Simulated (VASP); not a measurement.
## Mg3NbO2: single point with PBE

Crystal: Mg3NbO2.

```
CELL_PARAMETERS angstrom
4.74127 0.00000 0.00000
-2.37064 4.10606 0.00000
0.00000 0.00000 4.21293
ATOMIC_POSITIONS crystal
Mg 0.51977 0.48023 0.50000
Mg 0.51977 0.03954 0.50000
Mg 0.96046 0.48023 0.50000
Nb 0.33333 0.66667 0.00000
O 0.33333 0.66667 0.50000
O 0.00000 0.00000 0.00000
```

The cell was generated, and may not be a known phase.

```
Program                : VASP 6.6.1
Task                   : single point
Functional             : PBE
Potentials or basis    : VASP PAW PBE potentials, release 64 (Mg, Nb_sv, O)
Cutoff                 : 600 eV
k mesh                 : 6 × 6 × 4
Occupations            : gaussian, width 0.1 eV
Spin                   : collinear spin, zero start
Starting moments       : [0.0, 0.0, 0.0, 0.0, 0.0, 0.0] μB
Dipole correction      : no
Further INCAR settings : ALGO = Normal; EDIFF = 1e-06; NBANDS = 28
```

| Quantity | Value |
| --- | --- |
| Pressure | 69.0 GPa |
| Largest force | 6.289 eV/Å |
| Net moment | 0.00 μB per cell |
| Valence electrons inside the program's atomic spheres | Mg 0.85; Nb 10.84; O 5.51, 4.74 |

Forces in eV/Å, atoms in the order of the input:
```
Mg   5.446 -3.144  0.000
Mg   0.000  6.289  0.000
Mg  -5.446 -3.144  0.000
Nb   0.000  0.000  0.000
O    0.000  0.000  0.000
O    0.000  0.000  0.000
```

Stress tensor (GPa, compression positive):
```
89.12  0.00  0.00
 0.00 89.12  0.00
 0.00  0.00 28.63
```

Levels at points of the mesh, in eV from the Fermi level:
Spin up:
| k point | band 14 | band 15 | band 16 | band 17 | band 18 | band 19 |
| --- | --- | --- | --- | --- | --- | --- |
| (0.00, 0.00, 0.00) | -1.12 | -1.12 | 0.59 | 0.59 | 1.34 | 2.29 |
| (0.50, 0.00, 0.00) | -1.26 | -0.94 | -0.88 | 0.06 | 0.51 | 2.05 |
| (0.00, 0.00, 0.50) | -1.63 | 0.42 | 0.42 | 0.86 | 0.86 | 2.40 |
| (0.50, 0.00, 0.50) | -1.10 | 0.08 | 0.32 | 0.83 | 1.11 | 1.59 |
Spin down:
| k point | band 12 | band 13 | band 14 | band 15 | band 16 | band 17 | band 18 | band 19 | band 20 | band 21 |
| --- | --- | --- | --- | --- | --- | --- | --- | --- | --- | --- |
| (0.00, 0.00, 0.00) | -3.90 | -2.86 | -1.12 | -1.12 | 0.59 | 0.59 | 1.34 | 2.29 | 2.60 | 3.41 |
| (0.50, 0.00, 0.00) | -3.25 | -2.63 | -1.26 | -0.94 | -0.88 | 0.06 | 0.51 | 2.05 | 2.98 | 3.08 |
| (0.00, 0.00, 0.50) | -3.74 | -2.41 | -1.63 | 0.42 | 0.42 | 0.86 | 0.86 | 2.40 | 2.40 | 3.74 |
| (0.50, 0.00, 0.50) | -3.38 | -2.92 | -1.10 | 0.08 | 0.32 | 0.83 | 1.11 | 1.59 | 1.78 | 3.52 |

It took 2.4 min on 1 thread of Intel(R) Xeon(R) Processor (Emerald Rapids), on a shared host, peak memory 0.33 GiB.

Caveat: the k points lie up to 0.37 Å⁻¹ apart; no moment was typed at the start, so none could form; forces of over 1 eV/Å act on the atoms, so gaps and moduli don't describe the material at rest.
